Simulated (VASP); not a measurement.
## GaP: single point with LDA

GaP, a slab with vacuum:

```
CELL_PARAMETERS angstrom
3.93000 0.00000 0.00000
-1.96500 3.40348 0.00000
0.00000 0.00000 28.00000
ATOMIC_POSITIONS crystal
Ga 0.33333 0.66667 0.50255
P 0.66667 0.33333 0.49745
```

```
Program             : VASP 6.6.1
Task                : single point
Functional          : LDA
Potentials or basis : VASP PAW LDA potentials, release 64 (Ga_d, P)
Cutoff              : 400 eV
k mesh              : 9 × 9 × 1
Occupations         : gaussian, width 0.02 eV
Spin                : no spin polarisation
```

* Largest force: 0.023 eV/Å
* Band gap on the k mesh: 1.00 eV (least direct gap 1.82 eV)

Forces in eV/Å, atoms in the order of the input:
```
Ga   0.000  0.000  0.023
P    0.000  0.000 -0.023
```

Levels at points of the mesh, in eV from the valence-band top:
```tsv
k point	band 7	band 8	band 9	band 10	band 11	band 12
(0.00, 0.00, 0.00)	-2.19	-0.82	-0.82	1.00	4.21	4.47
```

Run time: 110 s on 1 thread of Intel Xeon 8481C, on a shared host, peak memory 0.31 GiB.
